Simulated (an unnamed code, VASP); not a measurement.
**Two plane-wave programs on TaTi5N6**

```
Ti Ta N
1.0
     3.03178    0.00000    0.00000
     0.00000    3.03178    0.00000
     0.00000    0.00000   12.81230
Ti Ta N
5 1 6
Direct
  0.00000 0.00000 0.00000
  0.50000 0.50000 0.16510
  0.00000 0.00000 0.32695
  0.00000 0.00000 0.67305
  0.50000 0.50000 0.83490
  0.50000 0.50000 0.50000
  0.00000 0.00000 0.16446
  0.50000 0.50000 0.33048
  0.00000 0.00000 0.50000
  0.50000 0.50000 0.66952
  0.00000 0.00000 0.83554
  0.50000 0.50000 0.00000
```

Alike in both runs: task single point; functional PBE; k mesh 6 × 6 × 2; occupations gaussian, width 0.1 eV; collinear spin.

```csv
,VASP,unnamed code
version,VASP 6.6.1,unnamed code
potentials or method,"VASP PAW PBE potentials, release 64 (Ti_sv, Ta_pv, N)","scalar-relativistic, plane waves, PAW"
plane-wave cutoff (eV),520,420
valence electrons in the cell,101,103
```

The unnamed code gave:

```
gap on the k mesh at the Fermi level (eV)                     : none
pressure (GPa)                                                : 0.0
traceless stress, the component that is largest in VASP (GPa) : 0.39
rms of the force components (eV/Å)                            : 0.019
net moment per atom (μB)                                      : 0.00
```

What did VASP give for the same quantities?

gap on the k mesh at the Fermi level (eV): none; pressure (GPa): 0.5; traceless stress, the component that is largest in VASP (GPa): 0.41; rms of the force components (eV/Å): 0.020; net moment per atom (μB): 0.00.

Atom by atom the forces differ by 0.002 eV/Å (rms over components). A gap of «none» marks a metal or a gap that the smearing closes. With one functional, cell and mesh, what is left measures potentials, basis and numerics. VASP's potentials hold 101 valence electrons a cell and the unnamed code's 103, so a difference there can come from the potentials and not from the codes. The unnamed code's warnings: seeded moment not kept.

Neither program's run includes spin-orbit coupling.

Cost of the runs:

- unnamed code: 10 s of wall time on 4 threads of an Intel Xeon Platinum 8259CL (Skylake/Cascade Lake), started by `dft run input.yaml --threads 4 --pin off --max-ram 8192MiB --backend cpu --events-out ev --progress --plain --runs-dir out`.

Each time is that of a single run on a shared host, so it is rough. A time includes anything else that the run computed. The unnamed code was a development build.
